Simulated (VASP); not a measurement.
A run of VASP 6.6.1:

Contents of INCAR:

```
SYSTEM = Ru
  ALGO = Normal
  EDIFF = 1E-6
  ENCUT = 500
  GGA = PS
  GGA_COMPAT = .FALSE.
  ISIF = 2
  ISMEAR = -1
  LASPH = .TRUE.
  LCHARG = .FALSE.
  LREAL = .FALSE.
  LWAVE = .FALSE.
  NBANDS = 21
  NELM = 120
  PREC = Accurate
  SIGMA = 0.1
```

File KPOINTS:

```
k-points
0
G
  9 9 5
  0 0 0
```

File POSCAR:

```
Ru
1.0
    2.6885358205      0.0000000000      0.0000000000
   -1.3442679102      2.3283403195      0.0000000000
    0.0000000000      0.0000000000      4.2545796155
Ru
2
Direct
    0.3333333333      0.6666666667      0.2500000000
    0.6666666667      0.3333333333      0.7500000000
```

Potentials or basis: VASP PAW PBE potentials, release 64 (Ru_pv).

Command:

```sh
$ cat potpaw_PBE.64/Ru_pv/POTCAR > POTCAR
$ mpirun -np 1 vasp_std > vasp.out
```

Hardware: 1 thread of Intel Xeon 8481C, with other jobs on the host.

Q: How long does it take, and how much memory?

A: It took 16 s on 1 thread of Intel Xeon 8481C, on a shared host, peak memory 0.14 GiB. Counts: scf iterations 11, k points 36.
